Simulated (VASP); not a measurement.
Wanted: the native input for a VASP 6.6.1 run.

- Task: single point
- Functional: PBE
- Potentials or basis: VASP PAW PBE potentials, release 64 (Sn_d, As)
- Cutoff: 500 eV
- k mesh: 4 × 4 × 2
- Occupations: gaussian, width 0.2 eV
- Spin: no spin polarisation
- Dipole correction: no
- Further INCAR settings: ALGO = Normal; EDIFF = 1e-06; NBANDS = 52

The structure of Sn5As3 lies in POSCAR:

```
Sn5As3
1.0
    5.0919268282      0.0000000000      0.0000000000
    0.0000000000      5.0919268282      0.0000000000
    0.0000000000      0.0000000000      7.5368415448
Sn As
5 3
Direct
    0.0000000000      0.5000000000      0.2746759475
    0.0000000000      0.5000000000      0.7253240525
    0.5000000000      0.0000000000      0.2746759475
    0.5000000000      0.0000000000      0.7253240525
    0.0000000000      0.0000000000      0.0000000000
    0.0000000000      0.0000000000      0.5000000000
    0.5000000000      0.5000000000      0.0000000000
    0.5000000000      0.5000000000      0.5000000000
```

The cell was generated, and may not be a known phase.

One way to write it, as run:

INCAR

```
ALGO = Normal
EDIFF = 1E-6
ENCUT = 500
GGA = PE
GGA_COMPAT = F
ISIF = 2
ISMEAR = 0
LASPH = T
LCHARG = F
LREAL = F
LWAVE = F
NBANDS = 52
NELM = 120
PREC = Accurate
SIGMA = 0.2
```

KPOINTS

```
k-points
0
Gamma
  4 4 2
```

Potentials or basis: VASP PAW PBE potentials, release 64 (Sn_d, As).

The run is started by

```console
$ cat potpaw_PBE.64/Sn_d/POTCAR potpaw_PBE.64/As/POTCAR > POTCAR
$ mpirun -np 1 vasp_std > vasp.out
```

It gave:

```
Pressure               : -0.1 GPa
Largest force          : 0.004 eV/Å
Band gap on the k mesh : zero (an odd number of electrons rules out a gap without spin polarisation)
```

Caveat: the k points lie up to 0.42 Å⁻¹ apart, too coarse for converged energies and pressures of a metal; spin-orbit coupling is left out, which moves the levels of the heavy elements.

Run time: 2.4 min on 1 thread of Intel Xeon 8481C, on a shared host, peak memory 0.32 GiB.
